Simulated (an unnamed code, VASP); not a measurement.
**CoO: VASP beside the unnamed code**

```xyz
4
Lattice="2.9815 0.0000 0.0000 -1.4908 2.5821 0.0000 0.0000 0.0000 5.2110" Properties=species:S:1:pos:R:3 pbc="T T T"
Co    0.0000    0.0000    0.0000
Co    0.0000    0.0000    2.6055
O     0.0000    1.7214    1.3027
O     1.4908    0.8607    3.9082
```

Alike in both runs: task single point; functional PBE; k mesh 12 × 12 × 6; occupations gaussian, width 0.05 eV; collinear spin; Hubbard terms Co d U = 3.3 eV.

```csv
,VASP,unnamed code
version,VASP 6.6.1,unnamed code
potentials or method,"VASP PAW PBE potentials, release 64 (Co, O)","scalar-relativistic, plane waves, PAW"
plane-wave cutoff (eV),600,420
valence electrons in the cell,30,46
```

VASP gave:

* pressure (GPa): -7.6
* traceless stress, the component that is largest in VASP (GPa): 4.23
* rms of the force components (eV/Å): 0.000
* net moment per atom (μB): 0.00
* size of the moment on the site where the two differ most (μB): 2.63

Question: What did the unnamed code give for the same quantities?

Answer: Pressure (GPa): 0.0; traceless stress, the component that is largest in VASP (GPa): -0.23; rms of the force components (eV/Å): 0.032; net moment per atom (μB): 0.00; size of the moment on the site where the two differ most (μB): 2.51.

Site moments also hang on the region over which each program counts them. The programs project onto different local orbitals, so the same U acts differently, and such runs can settle in different states. Atom by atom the forces differ by 0.032 eV/Å (rms over components). VASP's potentials hold 30 valence electrons a cell and the unnamed code's 46, so a difference there can come from the potentials and not from the codes. The unnamed code's warnings: stability check not made.

Time and hardware:

|  | VASP | unnamed code |
| --- | --- | --- |
| wall time | not given | 20 s |
| run on | 1 core | 2 threads |
| processor | virtual AMD Turin | Arm Neoverse V1 |
| launch command | `mpirun -np 1 vasp_std > vasp.out` | `dft run input.yaml --threads 2 --pin off --max-ram 2662MiB --backend cpu --events-out ev --progress --plain --runs-dir out` |

Each run was timed once on a shared host, so it is rough. A time includes anything else that the run computed. The unnamed code was a development build. These times show the scale of the cost.
